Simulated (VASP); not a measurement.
# ZnS (I-4m2) in VASP: a series of runs, part 2 of 2

VASP 6.6.1. The steps go on from the part before.

## Step 3: Single point, r2SCAN (film at in-plane strain +0.005)

The input, POSCAR:

```
ZnS
1.0
    2.7079894947      2.7079894947      0.0000000000
   -2.7079894947      2.7079894947      0.0000000000
    0.0000000000      2.7079894947      2.6785350867
Zn S
1 1
Direct
    0.7500000000      0.2500000000      0.5000000000
    0.0000000000      0.0000000000      0.0000000000
```

The input, INCAR.step1:

```
SYSTEM = ZnS
PREC = Accurate ; ENCUT = 520
ISMEAR = 0 ; SIGMA = 0.01
LREAL = .FALSE. ; LASPH = .TRUE.
NELM = 100 ; NBANDS = 16
GGA = PE ; ALGO = Normal
EDIFF = 1E-4 ; LWAVE = .TRUE.
LCHARG = .FALSE.
```

The input, INCAR.step2:

```
SYSTEM = ZnS
PREC = Accurate ; ENCUT = 520
EDIFF = 1E-7 ; ISMEAR = 0
SIGMA = 0.01 ; LREAL = .FALSE.
LASPH = .TRUE. ; NELM = 100
ALGO = Normal ; ISIF = 2
LWAVE = .FALSE. ; LCHARG = .TRUE.
METAGGA = R2SCAN ; LMIXTAU = .TRUE.
LELF = .TRUE. ; LVHAR = .TRUE.
NBANDS = 16 ; ISTART = 1
```

The input, KPOINTS:

```
regular mesh
0
G
  8 8 8
  0 0 0
```

Potentials or basis: VASP PAW PBE potentials, release 64 (Zn, S).

Command:

```console
> cat potpaw_PBE.64/Zn/POTCAR potpaw_PBE.64/S/POTCAR > POTCAR
> cp INCAR.step1 INCAR
> mpirun -np 1 vasp_std > vasp.out
> cp INCAR.step2 INCAR
> mpirun -np 1 vasp_std > vasp.out
```

OUTCAR:

```text
SYSTEM = ZnS
   PREC = Accurate
   ENCUT = 520
   EDIFF = 1E-7
   ISMEAR = 0
   LREAL = .FALSE.
   LASPH = .TRUE.
   NELM = 100
   ISIF = 2
   METAGGA = R2SCAN
   ISTART = 1

 ion  position               nearest neighbor table
   1  0.750  0.250  0.500-   2 2.34   2 2.34   2 2.34   2 2.34
   2  0.000  0.000  0.000-   1 2.34   1 2.34   1 2.34   1 2.34

  LATTYP: Found a body centered tetragonal cell.
 ALAT       =     3.8296754702
 C/A-ratio  =     1.3988313671

  Lattice vectors:

 A1 = (   2.7079894947,   0.0000000000,  -2.6785350867)
 A2 = (  -2.7079894947,   0.0000000000,  -2.6785350867)
 A3 = (   0.0000000000,   2.7079894947,   2.6785350867)

Analysis of symmetry for initial positions (statically):
=====================================================================
 Subroutine PRICEL returns:
 Original cell was already a primitive cell.

 Routine SETGRP: Setting up the symmetry group for a
 body centered tetragonal supercell.

 Subroutine GETGRP returns: Found  8 space group operations
 (whereof  8 operations were pure point group operations)
 out of a pool of 16 trial point group operations.

The static configuration has the point symmetry D_2d.

Analysis of symmetry for dynamics (positions and initial velocities):
=====================================================================
 Subroutine PRICEL returns:
 Original cell was already a primitive cell.

 Routine SETGRP: Setting up the symmetry group for a
 body centered tetragonal supercell.

 Subroutine GETGRP returns: Found  8 space group operations
 (whereof  8 operations were pure point group operations)
 out of a pool of 16 trial point group operations.

The dynamic configuration has the point symmetry D_2d.

 Subroutine INISYM returns: Found  8 space group operations
 (whereof  8 operations are pure point group operations),
 and found     1 'primitive' translations

----------------------------------------------------------------------------------------

                                     Primitive cell

  volume of cell :      39.2845

  direct lattice vectors                    reciprocal lattice vectors
     2.707989495  2.707989495  0.000000000     0.184638826  0.184638826 -0.186669199
    -2.707989495  2.707989495  0.000000000    -0.184638826  0.184638826 -0.186669199
     0.000000000  2.707989495  2.678535087     0.000000000  0.000000000  0.373338399

  length of vectors
     3.829675470  3.829675470  3.808905002     0.320980345  0.320980345  0.373338399

  position of ions in fractional coordinates (direct lattice)
     0.750000000  0.250000000  0.500000000
     0.000000000  0.000000000  0.000000000

  ion indices of the primitive-cell ions
   primitive index   ion index
                 1           1
                 2           2

----------------------------------------------------------------------------------------

 KPOINTS: regular mesh

Automatic generation of k-mesh.
 Grid dimensions read from file:
 generate k-points for:    8    8    8

 Generating k-lattice:

  Cartesian coordinates                     Fractional coordinates (reciprocal lattice)
     0.023079853  0.023079853 -0.023333650     0.125000000  0.000000000  0.000000000
    -0.023079853  0.023079853 -0.023333650     0.000000000  0.125000000  0.000000000
     0.000000000  0.000000000  0.046667300     0.000000000  0.000000000  0.125000000

  Length of vectors
     0.040122543  0.040122543  0.046667300

  Shift w.r.t. Gamma in fractional coordinates (k-lattice)
     0.000000000  0.000000000  0.000000000

 Subroutine IBZKPT returns following result:
 ===========================================

 Found     59 irreducible k-points:

 Following reciprocal coordinates:
            Coordinates               Weight
  0.000000  0.000000  0.000000      1.000000
  0.125000  0.000000  0.000000      8.000000
  0.250000  0.000000  0.000000      8.000000
  0.375000  0.000000  0.000000      8.000000
  0.500000  0.000000  0.000000      4.000000
  0.125000  0.125000  0.000000      8.000000
[... 16 lines left out ...]
  0.250000  0.000000  0.125000      4.000000
  0.375000  0.000000  0.125000      8.000000
 [... further k-points ...]
   k-points           NKPTS =     59   k-points in BZ     NKDIM =     59   number of bands    NBANDS=     16
   number of dos      NEDOS =    301   number of ions     NIONS =      2
   total plane-waves  NPLWV =  21952
   dimension x,y,z NGX =    28 NGY =   28 NGZ =   28
   dimension x,y,z NGXF=    56 NGYF=   56 NGZF=   56
   ions per type =               1   1
   NGX,Y,Z   is equivalent  to a cutoff of  12.15, 12.15, 12.22 a.u.
   NGXF,Y,Z  is equivalent  to a cutoff of  24.31, 24.31, 24.44 a.u.
 SYSTEM =  ZnS
   PREC   = accura    normal or accurate (medium, high low for compatibility)
   ISTART =      1    job   : 0-new  1-cont  2-samecut
   ICHARG =      0    charge: 1-file 2-atom 10-const
   ISPIN  =      1    spin polarized calculation?
   LNONCOLLINEAR =      F non collinear calculations
   LSORBIT =      F    spin-orbit coupling
   LASPH  =      T    aspherical Exc in radial PAW
   ENCUT  =  520.0 eV  38.22 Ry    6.18 a.u.   7.12  7.12  7.08*2*pi/ulx,y,z
   NELM   =    100;   NELMIN=  2; NELMDL=  0     # of ELM steps
   EDIFF  = 0.1E-06   stopping-criterion for ELM
   LREAL  =      F    real-space projection
   EDIFFG = 0.1E-05   stopping-criterion for IOM
   NSW    =      0    number of steps for IOM
   IBRION =     -1    ionic relax: 0-MD 1-quasi-New 2-CG
   NFREE  =      0    steps in history (QN), initial steepest desc. (CG)
   ISIF   =      2    stress and relaxation
   ISYM   =      2    0-nonsym 1-usesym 2-fastsym
   POTIM  = 0.5000    time-step for ionic-motion
   TEBEG  =    0.0;   TEEND  =   0.0 temperature during run
   PSTRESS=    0.0 pullay stress
   NELECT =      18.0000    total number of electrons
   NUPDOWN=      -1.0000    fix difference up-down
   EMIN   =  10.00;   EMAX   =-10.00  energy-range for DOS
   EFERMI =   0.00;   METHOD = LEGACY
   ISMEAR =     0;   SIGMA  =   0.01  broadening in eV -4-tet -1-fermi 0-gaus
   EFERMI_NEDOS =   21; number of points for ismear=-14 and -15
   IALGO  =     38    algorithm
   IMIX   =      4    mixing-type and parameters
     AMIX     =   0.40;   BMIX     =  1.00
     AMIX_MAG =   1.60;   BMIX_MAG =  1.00
  volume/ion in A,a.u.               =      19.64       132.55
  Fermi-wavevector in a.u.,A,eV,Ry     =   1.262095  2.385013 21.672485  1.592883
  Thomas-Fermi vector in A             =   2.395520
   LORBIT       =      0    0 simple, 1 ext, 2 COOP (PROOUT), +10 PAW based schemes
   METAGGA = R2SCAN    functional components
   LHFCALC =     F    Hartree Fock is set to
   AEXX    =    0.0000 exact exchange contribution
   IVDW    =     0    specifies the selected vdW correction
   LEPSILON=     F    determine dielectric tensor
   LRPA    =     F    only Hartree local field effects (RPA)
 non-spin polarized calculation
 Gauss-broadening in eV      SIGMA  =   0.01
  energy-cutoff  :      520.00
  volume of cell :       39.28
 maximum number of plane-waves:      1067
   NGX = 15   NGY = 15   NGZ = 15

 number of electron      18.0000005 magnetization

 Free energy of the ion-electron system (eV)
  ---------------------------------------------------
  ext. energy  EPLUGINS =         0.00000000
  ---------------------------------------------------
  free energy    TOTEN  =       -18.86568251 eV

  energy without entropy =      -18.86568251  energy(sigma->0) =      -18.86568251

 E-fermi :   1.9484     XC(G=0): -10.3059

 val. band max:        1.8967935440   @ k =   0.0000   0.0000   0.0000
 cond. band min:       4.5653062137   @ k =   0.0000   0.0000   0.0000
 fundamental gap:      2.6685126697
 Fermi energy:         1.9483811998

 k-point     1 :       0.0000    0.0000    0.0000
  band No.  band energies     occupation
      1     -11.8347      2.00000
      2      -4.6473      2.00000
      3      -4.6473      2.00000
      4      -4.6410      2.00000
      5      -4.0951      2.00000
      6      -4.0928      2.00000
[... 8 lines left out ...]
     15      14.2628      0.00000
     16      14.4441      0.00000
[... 419 lines left out ...]
 k-point    24 :       0.3750    0.0000    0.1250
  band No.  band energies     occupation
      1     -11.1979      2.00000
      2      -4.5450      2.00000
      3      -4.5406      2.00000
      4      -4.5117      2.00000
      5      -4.1090      2.00000
      6      -4.0668      2.00000
[... 8 lines left out ...]
     15      14.8647      0.00000
     16      15.9484      0.00000

 [... further k-points ...]

------------------------ aborting loop because EDIFF is reached ----------------------------------------

  FORCE on cell =-STRESS in cart. coord.  units (eV):
  Direction    XX          YY          ZZ          XY          YZ          ZX
  --------------------------------------------------------------------------------------
  -------------------------------------------------------------------------------------
  Total       -0.1017262     -0.1017262      0.0009101      0.0000000      0.0000000      0.0000000
  in kB       -4.1487980     -4.1487980      0.0371155      0.0000000      0.0000000      0.0000000
  external PRESSURE =      -2.7534935 kB  Pullay stress =       0.0000000 kB

 VOLUME and BASIS-vectors are now :
 -----------------------------------------------------------------------------
  energy-cutoff  :      520.00
  volume of cell :       39.28
      direct lattice vectors                 reciprocal lattice vectors
     2.707989495  2.707989495  0.000000000     0.184638826  0.184638826 -0.186669199
    -2.707989495  2.707989495  0.000000000    -0.184638826  0.184638826 -0.186669199
     0.000000000  2.707989495  2.678535087     0.000000000  0.000000000  0.373338399

 POSITION                                       TOTAL-FORCE (eV/Angst)
 -----------------------------------------------------------------------------------
      1.35399      4.06198      1.33927         0.000000      0.000000      0.000000
      0.00000      0.00000      0.00000        -0.000000     -0.000000      0.000000
 -----------------------------------------------------------------------------------
    total drift:                                0.000028      0.000000     -0.000000

  FREE ENERGIE OF THE ION-ELECTRON SYSTEM (eV)
  ---------------------------------------------------
  free  energy   TOTEN  =       -18.8656825090 eV

  energy  without entropy=      -18.8656825090  energy(sigma->0) =      -18.86568251
```

Run time: 2.3 min. Hardware: 1 thread of AMD EPYC 7R13 (Zen 3), shared host; peak memory 0.15 GiB.

Results:

```yaml
Free_energy: -18.8657 eV
Pressure: -0.3 GPa
Band_gap_on_the_k_mesh: 2.67 eV
```

Caveat: the cell differs from its parent crystal (film at in-plane strain +0.005); the PAW data sets were made with another functional, which shifts forces and pressure a little.

## Step 4: Single point, r2SCAN (in-plane strain +0.01, then relaxed in part)

The input, POSCAR:

```
ZnS
1.0
    2.7214620793      2.7214620793      0.0000000000
   -2.7214620793      2.7214620793      0.0000000000
    0.0000000000      2.7214620793      2.6621781319
Zn S
1 1
Direct
    0.7500000000      0.2500000000      0.5000000000
    0.0000000000      0.0000000000      0.0000000000
```

The input, INCAR.step1:

```
ALGO     = Normal         # electronic algorithm
EDIFF    = 1E-4           # SCF threshold, eV
ENCUT    = 520            # plane-wave cutoff, eV
GGA      = PE             # functional
ISMEAR   = 0              # smearing method
LASPH    = True           # aspherical terms in the spheres
LCHARG   = False          # write CHGCAR
LREAL    = False          # projectors in reciprocal space
LWAVE    = True           # write WAVECAR
NBANDS   = 16             # bands
NELM     = 100            # most SCF steps
PREC     = Accurate       # precision mode
SIGMA    = 0.01           # smearing width, eV
```

The input, INCAR.step2:

```
ALGO     = Normal         # electronic algorithm
EDIFF    = 1E-7           # SCF threshold, eV
ENCUT    = 520            # plane-wave cutoff, eV
ISIF     = 2              # what is computed and relaxed
ISMEAR   = 0              # smearing method
ISTART   = 1            
LASPH    = True           # aspherical terms in the spheres
LCHARG   = False          # write CHGCAR
LMIXTAU  = True         
LREAL    = False          # projectors in reciprocal space
LWAVE    = False          # write WAVECAR
METAGGA  = R2SCAN         # meta-GGA
NBANDS   = 16             # bands
NELM     = 100            # most SCF steps
PREC     = Accurate       # precision mode
SIGMA    = 0.01           # smearing width, eV
```

The input, KPOINTS:

```
k-points
0
Gamma
  8 8 8
```

Command:

```console
> cat potpaw_PBE.64/Zn/POTCAR potpaw_PBE.64/S/POTCAR > POTCAR
> cp INCAR.step1 INCAR
> mpirun -np 1 vasp_std > vasp.out
> cp INCAR.step2 INCAR
> mpirun -np 1 vasp_std > vasp.out
```

Wall time 2.5 min (1 thread of AMD EPYC 7R13 (Zen 3), shared host); peak memory 0.16 GiB.

The run converged. Its results:

| Item | Value |
| --- | --- |
| Free energy | -18.8642 eV |
| Pressure | -0.6 GPa |
| Band gap on the k mesh | 2.63 eV |

Stress tensor (GPa, compression positive):
```
-0.91  0.00  0.00
 0.00 -0.91  0.00
 0.00  0.00 -0.01
```

Levels at points of the mesh, in eV from the valence-band top:
```tsv
k point	band 5	band 6	band 7	band 8	band 9	band 10	band 11	band 12	band 13	band 14
(0.00, 0.00, 0.00)	-6.01	-6.00	-0.08	-0.08	0.00	2.63	6.86	6.86	6.86	12.07
(0.50, 0.00, 0.00)	-5.97	-5.81	-5.45	-1.00	-0.88	3.76	7.25	7.45	9.37	12.80
(0.50, 0.50, 0.00)	-5.93	-5.80	-4.71	-2.32	-2.27	3.72	4.51	11.62	12.68	12.85
(0.00, 0.00, 0.50)	-5.92	-5.77	-4.58	-2.41	-2.41	3.60	4.28	11.89	12.74	12.74
```

Caveat: the cell differs from its parent crystal (in-plane strain +0.01, then relaxed in part); the PAW data sets were made with another functional, which shifts forces and pressure a little.

## Step 5: Single point, r2SCAN (film at in-plane strain +0.01)

POSCAR is that of step 4.

The input, INCAR.step1:

```
SYSTEM = ZnS
ALGO = Normal
EDIFF = 1E-4
ENCUT = 520
GGA = PE
ISMEAR = 0
LASPH = .True.
LCHARG = .False.
LREAL = .False.
LWAVE = .True.
NBANDS = 16
NELM = 60
PREC = Accurate
SIGMA = 0.01
```

The input, INCAR.step2:

```
SYSTEM = ZnS
ALGO = Normal
EDIFF = 1E-7
ENCUT = 520
ISIF = 2
ISMEAR = 0
ISTART = 1
LASPH = .True.
LCHARG = .False.
LMIXTAU = .True.
LREAL = .False.
LWAVE = .False.
METAGGA = R2SCAN
NBANDS = 16
NELM = 60
PREC = Accurate
SIGMA = 0.01
```

The input, KPOINTS:

```
k-points
0
Gamma
  8 8 8
  0 0 0
```

Command:

```console
> cat potpaw_PBE.64/Zn/POTCAR potpaw_PBE.64/S/POTCAR > POTCAR
> cp INCAR.step1 INCAR
> mpirun -np 1 vasp_std > vasp.out
> cp INCAR.step2 INCAR
> mpirun -np 1 vasp_std > vasp.out
```

Wall time 2.5 min (1 thread of AMD EPYC 7R13 (Zen 3), shared host); peak memory 0.16 GiB.

It converged, with:

```yaml
Free_energy: -18.8642 eV
Pressure: -0.6 GPa
Band_gap_on_the_k_mesh: 2.63 eV
```

Stress tensor (GPa, compression positive):
```
-0.91  0.00  0.00
 0.00 -0.91  0.00
 0.00  0.00 -0.01
```

Levels at points of the mesh, in eV from the valence-band top:
| k point | band 6 | band 7 | band 8 | band 9 | band 10 | band 11 | band 12 | band 13 |
| --- | --- | --- | --- | --- | --- | --- | --- | --- |
| (0.00, 0.00, 0.00) | -6.00 | -0.08 | -0.08 | 0.00 | 2.63 | 6.86 | 6.86 | 6.86 |
| (0.50, 0.00, 0.00) | -5.81 | -5.45 | -1.00 | -0.88 | 3.76 | 7.25 | 7.45 | 9.37 |
| (0.50, 0.50, 0.00) | -5.80 | -4.71 | -2.32 | -2.27 | 3.72 | 4.51 | 11.62 | 12.68 |
| (0.00, 0.00, 0.50) | -5.77 | -4.58 | -2.41 | -2.41 | 3.60 | 4.28 | 11.89 | 12.74 |

Caveat: the cell differs from its parent crystal (film at in-plane strain +0.01); the PAW data sets were made with another functional, which shifts forces and pressure a little.

## Step 6: Overview

| cell | gap on the mesh (eV) | pressure (GPa) |
| --- | --- | --- |
| a = 3.830, b = 3.830, c = 3.814 Å, angles 59.9, 59.9, 90.0°, 2 atoms | 2.66 | -0.4 |
| a = 3.830, b = 3.830, c = 3.809 Å, angles 59.8, 59.8, 90.0°, 2 atoms | 2.67 | -0.3 |
| a = 3.849, b = 3.849, c = 3.807 Å, angles 59.6, 59.6, 90.0°, 2 atoms | 2.63 | -0.6 |

Alike in all rows: task single point; level r2SCAN; potentials or basis VASP PAW PBE potentials, release 64 (Zn, S); no spin polarisation; k mesh 8 × 8 × 8; cutoff (eV) 520; smearing gaussian 0.01 eV.

Caveats: the PAW data sets were made with another functional, which shifts forces and pressure a little.

Absolute energies hang on the potentials; compare differences alone.
